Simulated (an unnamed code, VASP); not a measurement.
# PbO: VASP beside the unnamed code

```
Pb O
1.0
     3.95298    0.00000    0.00000
     0.00000    3.95298    0.00000
     0.00000    0.00000    5.17720
Pb O
2 2
Cartesian
  0.0000 1.9765 1.1844
  1.9765 0.0000 3.9928
  1.9765 1.9765 0.0000
  0.0000 0.0000 0.0000
```

Alike in both runs: task relaxation of cell and atoms; functional PBE; k mesh 8 × 8 × 6; occupations gaussian, width 0.02 eV; no spin polarisation.

|  | VASP | unnamed code |
| --- | --- | --- |
| version | VASP 6.6.1 | unnamed code |
| potentials or method | VASP PAW PBE potentials, release 64 (Pb_d, O) | scalar-relativistic, plane waves, PAW |
| plane-wave cutoff (eV) | 600 | 420 |
| valence electrons in the cell | 40 | 40 |

The unnamed code gave:

| Item | Value |
| --- | --- |
| gap on the k mesh at the Fermi level, each at its own relaxed structure (eV) | 1.78 |
| relaxed volume (Å³/atom) | 22.90 |
| relaxed length of the cell vector where the two differ most in proportion (Å) | 5.562 |

Q: What did VASP give for the same quantities?

A: gap on the k mesh at the Fermi level, each at its own relaxed structure (eV): 1.75; relaxed volume (Å³/atom): 22.79; relaxed length of the cell vector where the two differ most in proportion (Å): 5.544.

Spin-orbit coupling is off throughout.

Run times:

- unnamed code: 50 s of wall time on 1 thread of an Intel Xeon Platinum 8488C (Sapphire Rapids), started by `dft run input.yaml --threads 1 --pin off --max-ram 2560MiB --backend cpu --events-out ev --progress --plain --runs-dir out`.

Each run was timed once on a shared host, so it is rough. The unnamed code's time covers its whole relaxation, of 11 steps. The unnamed code was a development build. These times show the scale of the cost.
